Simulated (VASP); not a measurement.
# LaP (R-3m) in VASP: notebook, part 4 of 4

VASP 6.6.1. Earlier steps stand in the parts before.

## Step 6: Electric field gradients, LDA (equal xy, yz and zx shear strains of +2 %)

Input file INCAR:

```
SYSTEM = LaP
ALGO = Normal ; EDIFF = 1E-8
ENCUT = 520 ; ISIF = 2
ISMEAR = -1 ; LASPH = .TRUE.
LCHARG = .FALSE. ; LEFG = .TRUE.
LREAL = .FALSE. ; LWAVE = .FALSE.
NBANDS = 15 ; NELM = 80
PREC = Accurate ; SIGMA = 0.03
```

Input file KPOINTS:

```
k-points
0
G
  10 10 10
  0 0 0
```

Input file POSCAR:

```
LaP
1.0
    0.0602500000      3.0426250000      3.0426250000
    3.0426250000      0.0602500000      3.0426250000
    3.0426250000      3.0426250000      0.0602500000
La P
1 1
Direct
    0.0000000000      0.0000000000      0.0000000000
    0.5000000000      0.5000000000      0.5000000000
```

Potentials or basis: VASP PAW LDA potentials, release 64 (La, P).

Run with:

```
$ cat potpaw_LDA.64/La/POTCAR potpaw_LDA.64/P/POTCAR > POTCAR
$ mpirun -np 1 vasp_std > vasp.out
```

OUTCAR:

```text
SYSTEM = LaP
   EDIFF = 1E-8
   ENCUT = 520
   ISIF = 2
   ISMEAR = -1
   LASPH = .TRUE.
   LREAL = .FALSE.
   NELM = 80
   PREC = Accurate

 ion  position               nearest neighbor table
   1  0.000  0.000  0.000-   2 3.01   2 3.01   2 3.01   2 3.01   2 3.01   2 3.01
   2  0.500  0.500  0.500-   1 3.01   1 3.01   1 3.01   1 3.01   1 3.01   1 3.01

  LATTYP: Found a trigonal (rhomboedric) cell.
 ALAT       =     4.3033433332
 COS(alpha) =     0.5197000882

  Lattice vectors:

 A1 = (   0.0602500000,   3.0426250000,   3.0426250000)
 A2 = (   3.0426250000,   0.0602500000,   3.0426250000)
 A3 = (   3.0426250000,   3.0426250000,   0.0602500000)

Analysis of symmetry for initial positions (statically):
=====================================================================
 Subroutine PRICEL returns:
 Original cell was already a primitive cell.

 Routine SETGRP: Setting up the symmetry group for a
 trigonal (rhombohedral) supercell.

 Subroutine GETGRP returns: Found 12 space group operations
 (whereof 12 operations were pure point group operations)
 out of a pool of 12 trial point group operations.

The static configuration has the point symmetry D_3d.

Analysis of symmetry for dynamics (positions and initial velocities):
=====================================================================
 Subroutine PRICEL returns:
 Original cell was already a primitive cell.

 Routine SETGRP: Setting up the symmetry group for a
 trigonal (rhombohedral) supercell.

 Subroutine GETGRP returns: Found 12 space group operations
 (whereof 12 operations were pure point group operations)
 out of a pool of 12 trial point group operations.

The dynamic configuration has the point symmetry D_3d.

 Subroutine INISYM returns: Found 12 space group operations
 (whereof 12 operations are pure point group operations),
 and found     1 'primitive' translations

----------------------------------------------------------------------------------------

                                     Primitive cell

  volume of cell :      54.6615

  direct lattice vectors                    reciprocal lattice vectors
     0.060250000  3.042625000  3.042625000    -0.169295263  0.166007977  0.166007977
     3.042625000  0.060250000  3.042625000     0.166007977 -0.169295263  0.166007977
     3.042625000  3.042625000  0.060250000     0.166007977  0.166007977 -0.169295263

  length of vectors
     4.303343333  4.303343333  4.303343333     0.289444611  0.289444611  0.289444611

  position of ions in fractional coordinates (direct lattice)
     0.000000000  0.000000000  0.000000000
     0.500000000  0.500000000  0.500000000

  ion indices of the primitive-cell ions
   primitive index   ion index
                 1           1
                 2           2

----------------------------------------------------------------------------------------

 KPOINTS: k-points

Automatic generation of k-mesh.
 Grid dimensions read from file:
 generate k-points for:   10   10   10

[... 80 lines left out ...]
   IALGO  =     38    algorithm
   IMIX   =      4    mixing-type and parameters
     AMIX     =   0.40;   BMIX     =  1.00
     AMIX_MAG =   1.60;   BMIX_MAG =  1.00
  volume/ion in A,a.u.               =      27.33       184.44
  Fermi-wavevector in a.u.,A,eV,Ry     =   1.086978  2.054091 16.075584  1.181522
  Thomas-Fermi vector in A             =   2.223127
   LORBIT       =      0    0 simple, 1 ext, 2 COOP (PROOUT), +10 PAW based schemes
   GGA     = CA    functional components
   LHFCALC =     F    Hartree Fock is set to
   AEXX    =    0.0000 exact exchange contribution
   IVDW    =     0    specifies the selected vdW correction
   LEPSILON=     F    determine dielectric tensor
   LRPA    =     F    only Hartree local field effects (RPA)
 non-spin polarized calculation
  energy-cutoff  :      520.00
  volume of cell :       54.66
 maximum number of plane-waves:      1488
   NGX = 15   NGY = 15   NGZ = 15

 number of electron      15.9999999 magnetization

 Free energy of the ion-electron system (eV)
  ---------------------------------------------------
  ext. energy  EPLUGINS =         0.00000000
  ---------------------------------------------------
  free energy    TOTEN  =       -14.67695722 eV

  energy without entropy =      -14.67613958  energy(sigma->0) =      -14.67654840

 E-fermi :   6.2844     XC(G=0):  -9.9365

 val. band max:        6.2554650175   @ k =   0.4000   0.4000  -0.0000
 cond. band min:       6.2884856973   @ k =   0.1000   0.1000   0.0000
 fundamental gap:      0.0330206798
 Fermi energy:         6.2844191477

 k-point     1 :       0.0000    0.0000    0.0000
  band No.  band energies     occupation
      1     -25.3377      2.00000
      2      -8.9124      2.00000
      3      -8.8877      2.00000
      4      -8.8877      2.00000
      5      -2.8308      2.00000
      6       6.3193      0.47653
      7       6.4282      0.01644
      8       6.4282      0.01644
      9       7.8357      0.00000
     10       8.1044      0.00000
     11       8.1044      0.00000
     12       8.7872      0.00000
     13       8.9246      0.00000
     14       8.9246      0.00000
[... 401 lines left out ...]
      2      -9.3575      2.00000
      3      -9.0636      2.00000
      4      -9.0596      2.00000
      5      -2.1864      2.00000
      6       4.5698      2.00000
      7       5.6973      2.00000
      8       5.8663      2.00000
      9       6.8229      0.00000
     10       9.0295      0.00000
     11       9.0737      0.00000
     12       9.0922      0.00000
     13       9.1306      0.00000
     14       9.2424      0.00000
     15       9.4714      0.00000

 [... further k-points ...]

------------------------ aborting loop because EDIFF is reached ----------------------------------------

  FORCE on cell =-STRESS in cart. coord.  units (eV):
  Direction    XX          YY          ZZ          XY          YZ          ZX
  --------------------------------------------------------------------------------------
  -------------------------------------------------------------------------------------
  Total       -1.1178296     -1.1178296     -1.1178296     -0.2382456     -0.2382456     -0.2382456
  in kB      -32.7645679    -32.7645679    -32.7645679     -6.9831873     -6.9831873     -6.9831873
  external PRESSURE =     -32.7645679 kB  Pullay stress =       0.0000000 kB

 VOLUME and BASIS-vectors are now :
 -----------------------------------------------------------------------------
  energy-cutoff  :      520.00
  volume of cell :       54.66
      direct lattice vectors                 reciprocal lattice vectors
     0.060250000  3.042625000  3.042625000    -0.169295263  0.166007977  0.166007977
     3.042625000  0.060250000  3.042625000     0.166007977 -0.169295263  0.166007977
     3.042625000  3.042625000  0.060250000     0.166007977  0.166007977 -0.169295263

 POSITION                                       TOTAL-FORCE (eV/Angst)
 -----------------------------------------------------------------------------------
      0.00000      0.00000      0.00000        -0.000000     -0.000000      0.000000
      3.07275      3.07275      3.07275         0.000000      0.000000     -0.000000
 -----------------------------------------------------------------------------------
    total drift:                                0.000000     -0.000000     -0.000000

  FREE ENERGIE OF THE ION-ELECTRON SYSTEM (eV)
  ---------------------------------------------------
  free  energy   TOTEN  =       -14.6769572180 eV

  energy  without entropy=      -14.6761395845  energy(sigma->0) =      -14.67654840

 Electric field gradients (V/A^2)
---------------------------------------------------------------------
 ion       V_xx      V_yy      V_zz      V_xy      V_xz      V_yz
---------------------------------------------------------------------
   1      -0.000     0.000     0.000    -3.262    -3.262    -3.262
   2       0.000    -0.000     0.000     0.009     0.009     0.009
---------------------------------------------------------------------

 Electric field gradients after diagonalization (V/A^2)
 (convention: |V_zz| > |V_xx| > |V_yy|)
----------------------------------------------------------------------
 ion       V_xx      V_yy      V_zz     asymmetry (V_yy - V_xx)/ V_zz
----------------------------------------------------------------------
   1       3.262     3.262    -6.524       0.000
   2      -0.009    -0.009     0.019       0.000
----------------------------------------------------------------------

           NMR quadrupolar parameters

 Cq : quadrupolar parameter    Cq=e*Q*V_zz/h
 eta: asymmetry parameters     (V_yy - V_xx)/ V_zz
 Q  : nuclear electric quadrupole moment in mb (millibarn)
----------------------------------------------------------------------
 ion       Cq(MHz)       eta       Q (mb)
----------------------------------------------------------------------
   1      -0.016       0.000       1.000
   2       0.000       0.000       1.000
----------------------------------------------------------------------
```

stdout:

```text
POSCAR found type information on POSCAR LaP
 POSCAR found :  2 types and       2 ions
 scaLAPACK will be used
 LDA part: xc-table for (Slater(with rela. corr.)+CA(PZ))
 , standard interpolation
 POSCAR, INCAR and KPOINTS ok, starting setup
 FFT: planning ... GRIDC
 FFT: planning ... GRID_SOFT
 FFT: planning ... GRID
 WAVECAR not read
 entering main loop
ion   1

ion   2
```

Wall time 76 s (1 thread of Intel Xeon Platinum 8375C at 2.90GHz (Ice Lake), shared host); peak memory 0.24 GiB.

Results:

- Free energy: -14.6770 eV
- Pressure: -3.3 GPa
- Band gap on the k mesh: zero (bands 8 and 9 overlap by 0.19 eV)
- Largest electric field gradient by atom: La -6.5; P +0.0 V/Å²

Electric field gradients, principal values (V/Å²):
```csv
atom,least,middle,greatest (by size)
1 La,3.262,3.262,-6.524
2 P,-0.009,-0.009,0.019
```

Caveat: the cell differs from its parent crystal (equal xy, yz and zx shear strains of +2 %); the cell stands under tension; semilocal functionals underestimate gaps, and a narrow one can read as zero; without QUAD_EFG the Cq values of the log hold for a quadrupole moment of 1 mb, not for the nuclei; spin-orbit coupling is left out, which moves the levels of the heavy elements.

## Step 7: Summary

```csv
cell,gap on the mesh (eV),pressure (GPa)
"a = 4.218 Å, angles 61.3°, 2 atoms",none,-3.3
"a = 4.239 Å, angles 60.7°, 2 atoms",none,-3.3
"a = 4.282 Å, angles 59.3°, 2 atoms",none,-3.3
"a = 4.303 Å, angles 58.7°, 2 atoms",none,-3.3
```

Alike in all rows: task electric field gradients; level LDA; potentials or basis VASP PAW LDA potentials, release 64 (La, P); no spin polarisation; k mesh 10 × 10 × 10; cutoff (eV) 520; smearing fermi-dirac 0.03 eV.

Caveats: the cell stands under tension; semilocal functionals underestimate gaps, and a narrow one can read as zero; spin-orbit coupling is left out, which moves the levels of the heavy elements.

Total energies depend on the potentials used, so only differences within one code and one set of settings carry meaning.

The gap in the log of VASP goes by the Fermi energy; the results here count the filled bands.